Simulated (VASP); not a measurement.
# CdSe (R3m) in VASP: single point with PBE

Aim: the single point of CdSe with PBE.

Everything below comes from runs of VASP 6.6.1. Logs are shortened: lines on timing, memory, paths and dates and some standing lists are left out, and cuts for length are marked.

### Step 1. The cell of the first run

It takes space group R3m (No. 160, trigonal). The conventional cell has a = 4.394 Å, b = 4.394 Å, c = 10.626 Å, α = 90.00°, β = 90.00°, γ = 120.00°. Within 3.5 Å of Cd (site symmetry 3m) lie 4 Se at 2.67 to 2.68 Å. Within 3.5 Å of Se (site symmetry 3m) lie 4 Cd at 2.67 to 2.68 Å.

### Step 2. Single point, PBE

Contents of INCAR:

```
SYSTEM = CdSe
  PREC = Accurate
  ENCUT = 500
  EDIFF = 1E-6
  ISMEAR = 0
  SIGMA = 0.01
  LREAL = .False.
  LASPH = .True.
  NELM = 120
  ALGO = Normal
  ISIF = 2
  LWAVE = .False.
  LCHARG = .True.
  GGA = PE
  LELF = .True.
  LVHAR = .True.
  NBANDS = 16
  GGA_COMPAT = .False.
```

Contents of KPOINTS:

```
regular mesh
0
Gamma
  9 9 9
  0 0 0
```

Contents of POSCAR:

```
CdSe
1.0
   -0.0263438172      3.0805754278      3.0805754278
    3.0805754278     -0.0263438172      3.0805754278
    3.0805754278      3.0805754278     -0.0263438172
Cd Se
1 1
Direct
   -0.0008724563     -0.0008724563     -0.0008724563
    0.2508724563      0.2508724563      0.2508724563
```

Potentials or basis: VASP PAW PBE potentials, release 64 (Cd, Se).

The run is started by

```bash
$ cat potpaw_PBE.64/Cd/POTCAR potpaw_PBE.64/Se/POTCAR > POTCAR
$ mpirun -np 1 vasp_std > vasp.out
```

OUTCAR:

```text
SYSTEM = CdSe
   PREC = Accurate
   ENCUT = 500
   EDIFF = 1E-6
   ISMEAR = 0
   LREAL = .False.
   LASPH = .True.
   NELM = 120
   ISIF = 2
   GGA = PE

 ion  position               nearest neighbor table
   1  0.999  0.999  0.999-   2 2.67   2 2.68   2 2.68   2 2.68
   2  0.251  0.251  0.251-   1 2.67   1 2.68   1 2.68   1 2.68

  LATTYP: Found a trigonal (rhomboedric) cell.
 ALAT       =     4.3566711982
 COS(alpha) =     0.4914304412

  Lattice vectors:

 A1 = (  -0.0263438172,   3.0805754278,   3.0805754278)
 A2 = (   3.0805754278,  -0.0263438172,   3.0805754278)
 A3 = (   3.0805754278,   3.0805754278,  -0.0263438172)

Analysis of symmetry for initial positions (statically):
=====================================================================
 Subroutine PRICEL returns:
 Original cell was already a primitive cell.

 Routine SETGRP: Setting up the symmetry group for a
 trigonal (rhombohedral) supercell.

 Subroutine GETGRP returns: Found  6 space group operations
 (whereof  6 operations were pure point group operations)
 out of a pool of 12 trial point group operations.

The static configuration has the point symmetry C_3v.

Analysis of symmetry for dynamics (positions and initial velocities):
=====================================================================
 Subroutine PRICEL returns:
 Original cell was already a primitive cell.

 Routine SETGRP: Setting up the symmetry group for a
 trigonal (rhombohedral) supercell.

 Subroutine GETGRP returns: Found  6 space group operations
 (whereof  6 operations were pure point group operations)
 out of a pool of 12 trial point group operations.

The dynamic configuration has the point symmetry C_3v.

 Subroutine INISYM returns: Found  6 space group operations
 (whereof  6 operations are pure point group operations),
 and found     1 'primitive' translations

----------------------------------------------------------------------------------------

                                     Primitive cell

  volume of cell :      59.2190

  direct lattice vectors                    reciprocal lattice vectors
    -0.026343817  3.080575428  3.080575428    -0.160240059  0.161622185  0.161622185
     3.080575428 -0.026343817  3.080575428     0.161622185 -0.160240059  0.161622185
     3.080575428  3.080575428 -0.026343817     0.161622185  0.161622185 -0.160240059

  length of vectors
     4.356671198  4.356671198  4.356671198     0.279142147  0.279142147  0.279142147

[... 79 lines left out ...]
   NELM   =    120;   NELMIN=  2; NELMDL= -5     # of ELM steps
   EDIFF  = 0.1E-05   stopping-criterion for ELM
   LREAL  =      F    real-space projection
   EDIFFG = 0.1E-04   stopping-criterion for IOM
   NSW    =      0    number of steps for IOM
   IBRION =     -1    ionic relax: 0-MD 1-quasi-New 2-CG
   NFREE  =      0    steps in history (QN), initial steepest desc. (CG)
   ISIF   =      2    stress and relaxation
   ISYM   =      2    0-nonsym 1-usesym 2-fastsym
   POTIM  = 0.5000    time-step for ionic-motion
   TEBEG  =    0.0;   TEEND  =   0.0 temperature during run
   PSTRESS=    0.0 pullay stress
   NELECT =      18.0000    total number of electrons
   NUPDOWN=      -1.0000    fix difference up-down
   EMIN   =  10.00;   EMAX   =-10.00  energy-range for DOS
   EFERMI =   0.00;   METHOD = LEGACY
   ISMEAR =     0;   SIGMA  =   0.01  broadening in eV -4-tet -1-fermi 0-gaus
   EFERMI_NEDOS =   21; number of points for ismear=-14 and -15
   IALGO  =     38    algorithm
   IMIX   =      4    mixing-type and parameters
     AMIX     =   0.40;   BMIX     =  1.00
     AMIX_MAG =   1.60;   BMIX_MAG =  1.00
  volume/ion in A,a.u.               =      29.61       199.81
  Fermi-wavevector in a.u.,A,eV,Ry     =   1.100725  2.080068 16.484750  1.211595
  Thomas-Fermi vector in A             =   2.237140
   LORBIT       =      0    0 simple, 1 ext, 2 COOP (PROOUT), +10 PAW based schemes
   GGA     = PE    functional components
   LHFCALC =     F    Hartree Fock is set to
   AEXX    =    0.0000 exact exchange contribution
   IVDW    =     0    specifies the selected vdW correction
   LEPSILON=     F    determine dielectric tensor
   LRPA    =     F    only Hartree local field effects (RPA)
 non-spin polarized calculation
 Gauss-broadening in eV      SIGMA  =   0.01
  energy-cutoff  :      500.00
  volume of cell :       59.22
 maximum number of plane-waves:      1519
   NGX = 15   NGY = 15   NGZ = 15

 number of electron      18.0000005 magnetization

 Free energy of the ion-electron system (eV)
  ---------------------------------------------------
  ext. energy  EPLUGINS =         0.00000000
  ---------------------------------------------------
  free energy    TOTEN  =        -5.49828286 eV

  energy without entropy =       -5.49828286  energy(sigma->0) =       -5.49828286

 E-fermi :   0.6509     XC(G=0):  -8.6546

 val. band max:        0.5797154691   @ k =   0.0000   0.0000   0.0000
 cond. band min:       1.0481491107   @ k =   0.0000   0.0000   0.0000
 fundamental gap:      0.4684336417
 Fermi energy:         0.6508731095

 k-point     1 :       0.0000    0.0000    0.0000
  band No.  band energies     occupation
      1     -11.7717      2.00000
      2      -7.2290      2.00000
      3      -7.2290      2.00000
      4      -7.2249      2.00000
      5      -6.9061      2.00000
      6      -6.9061      2.00000
[... 433 lines left out ...]
      3      -7.0128      2.00000
      4      -7.0099      2.00000
      5      -6.8572      2.00000
      6      -6.6233      2.00000
[... 8 lines left out ...]
     15      12.7949      0.00000
     16      13.7662      0.00000

 [... further k-points ...]

------------------------ aborting loop because EDIFF is reached ----------------------------------------

  FORCE on cell =-STRESS in cart. coord.  units (eV):
  Direction    XX          YY          ZZ          XY          YZ          ZX
  --------------------------------------------------------------------------------------
  -------------------------------------------------------------------------------------
  Total        0.1599690      0.1599690      0.1599690      0.0669290      0.0669290      0.0669290
  in kB        4.3279832      4.3279832      4.3279832      1.8107728      1.8107728      1.8107728
  external PRESSURE =       4.3279832 kB  Pullay stress =       0.0000000 kB

 VOLUME and BASIS-vectors are now :
 -----------------------------------------------------------------------------
  energy-cutoff  :      500.00
  volume of cell :       59.22
      direct lattice vectors                 reciprocal lattice vectors
    -0.026343817  3.080575428  3.080575428    -0.160240059  0.161622185  0.161622185
     3.080575428 -0.026343817  3.080575428     0.161622185 -0.160240059  0.161622185
     3.080575428  3.080575428 -0.026343817     0.161622185  0.161622185 -0.160240059

 POSITION                                       TOTAL-FORCE (eV/Angst)
 -----------------------------------------------------------------------------------
      6.12945      6.12945      6.12945         0.000096      0.000096      0.000096
      1.53905      1.53905      1.53905        -0.000096     -0.000096     -0.000096
 -----------------------------------------------------------------------------------
    total drift:                                0.000364      0.000364      0.000364

  FREE ENERGIE OF THE ION-ELECTRON SYSTEM (eV)
  ---------------------------------------------------
  free  energy   TOTEN  =        -5.4982828601 eV

  energy  without entropy=       -5.4982828601  energy(sigma->0) =       -5.49828286
```

OSZICAR:

```text
N       E                     dE             d eps       ncg     rms          rms(c)
DAV:   1     0.103408154811E+03    0.10341E+03   -0.85540E+03  2800   0.967E+02
DAV:   2    -0.187057318325E+01   -0.10528E+03   -0.99751E+02  3328   0.242E+02
DAV:   3    -0.586466171820E+01   -0.39941E+01   -0.39875E+01  3264   0.487E+01
DAV:   4    -0.588183702364E+01   -0.17175E-01   -0.17175E-01  3456   0.322E+00
DAV:   5    -0.588194752382E+01   -0.11050E-03   -0.11050E-03  3320   0.225E-01    0.558E+00
DAV:   6    -0.551779545393E+01    0.36415E+00   -0.55664E-01  4136   0.855E+00    0.450E+00
DAV:   7    -0.549703010468E+01    0.20765E-01   -0.13623E-01  3200   0.244E+00    0.198E+00
DAV:   8    -0.549794214604E+01   -0.91204E-03   -0.12309E-02  3080   0.132E+00    0.242E-01
DAV:   9    -0.549816230961E+01   -0.22016E-03   -0.13445E-03  3336   0.450E-01    0.485E-02
DAV:  10    -0.549823129057E+01   -0.68981E-04   -0.14724E-04  3408   0.147E-01    0.443E-02
DAV:  11    -0.549828309525E+01   -0.51805E-04   -0.84041E-05  3408   0.571E-02    0.174E-02
DAV:  12    -0.549828286006E+01    0.23520E-06   -0.14599E-06  2928   0.131E-02
   1 F= -.54982829E+01 E0= -.54982829E+01  d E =-.791750E-27
```

Wall time 43 s (1 thread of Intel Xeon (Emerald Rapids), shared host); peak memory 0.23 GiB.

Results:

* Free energy: -5.4983 eV
* Pressure: 0.4 GPa
* Band gap on the k mesh: 0.47 eV

Caveat: semilocal functionals underestimate gaps, and a narrow one can read as zero.
